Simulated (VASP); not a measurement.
Set up this calculation in VASP 6.6.1, as the native input.

```yaml
Task: single point
Functional: r2SCAN
Potentials_or_basis: VASP PAW PBE potentials, release 64 (Cd, Se)
Cutoff: 550 eV
k_mesh: 10 × 10 × 10
Occupations: gaussian, width 0.02 eV
Spin: no spin polarisation
Dipole_correction: no
Further_INCAR_settings: ALGO = Normal; EDIFF = 1e-06; NBANDS = 16
```

The system is CdSe.

```
CELL_PARAMETERS angstrom
0.00000 3.04096 3.04096
3.04096 0.00000 3.04096
3.04096 3.04096 0.00000
ATOMIC_POSITIONS crystal
Cd 0.00000 0.00000 0.00000
Se 0.25000 0.25000 0.25000
```

The input as run:

POSCAR

```
CdSe
1.0
    0.0000000000      3.0409626397      3.0409626397
    3.0409626397      0.0000000000      3.0409626397
    3.0409626397      3.0409626397      0.0000000000
Cd Se
1 1
Direct
    0.0000000000      0.0000000000      0.0000000000
    0.2500000000      0.2500000000      0.2500000000
```

INCAR.step1

```
PREC     = Accurate       # precision mode
ENCUT    = 550            # plane-wave cutoff, eV
ISMEAR   = 0              # smearing method
SIGMA    = 0.02           # smearing width, eV
LREAL    = False          # projectors in reciprocal space
LASPH    = True           # aspherical terms in the spheres
NELM     = 120            # most SCF steps
NBANDS   = 16             # bands
GGA      = PE             # functional
ALGO     = Normal         # electronic algorithm
EDIFF    = 1E-5           # SCF threshold, eV
LWAVE    = True           # write WAVECAR
LCHARG   = False          # write CHGCAR
GGA_COMPAT= False
```

INCAR.step2

```
PREC     = Accurate       # precision mode
ENCUT    = 550            # plane-wave cutoff, eV
EDIFF    = 1E-6           # SCF threshold, eV
ISMEAR   = 0              # smearing method
SIGMA    = 0.02           # smearing width, eV
LREAL    = False          # projectors in reciprocal space
LASPH    = True           # aspherical terms in the spheres
NELM     = 120            # most SCF steps
ALGO     = Normal         # electronic algorithm
ISIF     = 2              # what is computed and relaxed
LWAVE    = False          # write WAVECAR
LCHARG   = True           # write CHGCAR
METAGGA  = R2SCAN         # meta-GGA
LMIXTAU  = True         
LELF     = True           # ELF
LVHAR    = True         
NBANDS   = 16             # bands
ISTART   = 1            
GGA_COMPAT= False
```

KPOINTS

```
regular mesh
0
Gamma
  10 10 10
```

Potentials or basis: VASP PAW PBE potentials, release 64 (Cd, Se).

The run is started by

```console
$ cat potpaw_PBE.64/Cd/POTCAR potpaw_PBE.64/Se/POTCAR > POTCAR
$ cp INCAR.step1 INCAR
$ mpirun -np 1 vasp_std > vasp.out
$ cp INCAR.step2 INCAR
$ mpirun -np 1 vasp_std > vasp.out
```

Results of the run:

```yaml
Pressure: 1.6 GPa
Band_gap_on_the_k_mesh: 1.09 eV
```

Caveat: the PAW data sets were made with another functional, which shifts forces and pressure a little.

Run time: 3.5 min on 1 thread of Intel(R) Xeon(R) Processor (Emerald Rapids), with other jobs on the host, peak memory 0.24 GiB.
